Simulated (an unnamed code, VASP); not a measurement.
Two plane-wave programs on Ta3B2N

Contents of INCAR:

```
SYSTEM = Ta3B2N
  PREC = Accurate
  ENCUT = 800
  EDIFF = 1E-7
  ISMEAR = 0
  SIGMA = 0.1
  LREAL = .False.
  LASPH = .True.
  NELM = 300
  ALGO = All
  ISIF = 3
  LWAVE = .False.
  LCHARG = .False.
  GGA = PE
  IBRION = 2
  NSW = 90
  EDIFFG = -0.04
  GGA_COMPAT = .False.
  NELMIN = 4
  ISEARCH = 1
  KPAR = 4
```

Contents of KPOINTS:

```
Automatic mesh
0
Gamma
  4 4 4
  0 0 0
```

POSCAR

```
Ta3B2N
1.0
    3.7995980100      0.0000000000      0.0000000000
    0.0000000000      3.7995980100      0.0000000000
    0.0000000000      0.0000000000      6.4126786900
Ta B N
3 2 1
Direct
    0.0000000000      0.0000000000      0.2270120100
    0.0000000000      0.0000000000      0.7729879900
    0.5000000000      0.5000000000      0.5000000000
    0.0000000000      0.0000000000      0.5000000000
    0.5000000000      0.5000000000      0.0000000000
    0.0000000000      0.0000000000      0.0000000000
```

Input for the unnamed code:

```yaml
crystal:
  lattice:
    - [3.79959801, 0.0, 0.0]
    - [0.0, 3.79959801, 0.0]
    - [0.0, 0.0, 6.41267869]
  atoms:
    - { symbol: Ta, position: [0.0, 0.0, 0.22701201] }
    - { symbol: Ta, position: [0.0, 0.0, 0.77298799] }
    - { symbol: Ta, position: [0.5, 0.5, 0.5] }
    - { symbol: B, position: [0.0, 0.0, 0.5] }
    - { symbol: B, position: [0.5, 0.5, 0.0] }
    - { symbol: "N", position: [0.0, 0.0, 0.0] }
basis:
  ecutwfc: 420
kpoints:
  mp_grid: { grid: [4, 4, 4] }
hamiltonian:
  xc: pbe
scf:
  occupations: { method: gaussian, width: 0.1 }
  lower_state_search: "off"
output:
  forces: true
  stress: true
  eigenvalues: true
relax:
  adjacent_minimum: "off"
  f_tol: 0.04
  max_steps: 70
  cell: { stress_tol: 0.4 }
```

Alike in both runs: task relaxation of cell and atoms; functional PBE; k mesh 4 × 4 × 4; occupations gaussian, width 0.1 eV; no spin polarisation.

|  | VASP | unnamed code |
| --- | --- | --- |
| version | VASP 6.6.1 | unnamed code |
| potentials or method | VASP PAW PBE potentials, release 64 (Ta_pv, B, N) | scalar-relativistic, plane waves, PAW |
| plane-wave cutoff (eV) | 800 | 420 |
| valence electrons in the cell | 44 | 50 |

|  | VASP | unnamed code | unnamed code less VASP |
| --- | --- | --- | --- |
| gap on the k mesh at the Fermi level, each at its own relaxed structure (eV) | none | none | - |
| relaxed volume (Å³/atom) | 13.35 | 13.35 | -0.008 |
| relaxed length of the cell vector where the two differ most in proportion (Å) | 3.044 | 3.043 | -0.0010 |

A gap of «none» marks a metal or a gap that the smearing closes. VASP's potentials hold 44 valence electrons a cell and the unnamed code's 50, so a difference there can come from the potentials and not from the codes.

The k mesh is coarse, so the values compare programs but aren't converged. Spin-orbit coupling is off throughout.

Time and hardware:

- unnamed code: 37 s of wall time on 1 thread of an AMD EPYC 7R43 (Zen 3), started by `dft run input.yaml --threads 1 --pin off --max-ram 2560MiB --backend cpu --events-out ev --progress --plain --runs-dir out`.

Each run was timed once on a host shared with other jobs, which can slow it. The unnamed code's time covers its whole relaxation, of 16 steps. The unnamed code was a development build.
